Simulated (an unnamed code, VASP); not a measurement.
## One calculation of KI, two programs

File INCAR:

```
SYSTEM = KI
ALGO = Normal
EDIFF = 1E-7
ENCUT = 520
GGA = PE
ISIF = 2
ISMEAR = -1
LASPH = .TRUE.
LCHARG = .FALSE.
LREAL = .FALSE.
LWAVE = .FALSE.
NBANDS = 15
NELM = 80
PREC = Accurate
SIGMA = 0.02
```

KPOINTS

```
k-points
0
G
  6 6 6
  0 0 0
```

File POSCAR:

```
KI
1.0
   -0.0373921993      3.5442842980      3.5442842980
    3.5442842980     -0.0373921993      3.5442842980
    3.5068920986      3.5068920986      0.0000000000
K I
1 1
Direct
    0.0000000000      0.0000000000      0.0000000000
    0.5000000000      0.5000000000      0.5000000000
```

Input for the unnamed code:

```yaml
crystal:
  lattice:
    - [-0.0373921993, 3.544284298, 3.544284298]
    - [3.544284298, -0.0373921993, 3.544284298]
    - [3.5068920986, 3.5068920986, 0.0]
  atoms:
    - { symbol: K, position: [0.0, 0.0, 0.0] }
    - { symbol: I, position: [0.5, 0.5, 0.5] }
kpoints:
  mp_grid: { grid: [6, 6, 6] }
  band_path:
    path:
      - [0.0, 0.0, 0.0]
      - [0.5, 0.0, 0.5]
      - [0.625, 0.25, 0.625]
      - [0.375, 0.375, 0.75]
      - [0.5, 0.5, 0.5]
      - [0.5, 0.25, 0.75]
    npoints: 1
hamiltonian:
  xc: pbe
scf:
  occupations: { method: fermi_dirac, width: 0.02 }
  n_extra_bands: 4
output:
  forces: true
  stress: true
  eigenvalues: true
```

Change from the starting cell: shear_xy strain -2.1%.

Alike in both runs: task single point; functional PBE; k mesh 6 × 6 × 6; occupations fermi-dirac, width 0.02 eV; no spin polarisation.

|  | VASP | unnamed code |
| --- | --- | --- |
| version | VASP 6.6.1 | unnamed code |
| potentials or method | VASP PAW PBE potentials, release 64 (K_sv, I) | plane waves, PAW |
| plane-wave cutoff (eV) | 520 | 420 |
| valence electrons in the cell | 16 | 26 |

The unnamed code gave:

```
gap on the k mesh at the Fermi level (eV)                     : 3.92
pressure (GPa)                                                : 0.5
traceless stress, the component that is largest in VASP (GPa) : 0.08
```

Estimate VASP's values.

gap on the k mesh at the Fermi level (eV): 3.91; pressure (GPa): 0.5; traceless stress, the component that is largest in VASP (GPa): 0.08.

VASP's potentials hold 16 valence electrons a cell and the unnamed code's 26, so a difference there can come from the potentials and not from the codes.

Spin-orbit coupling is off throughout.
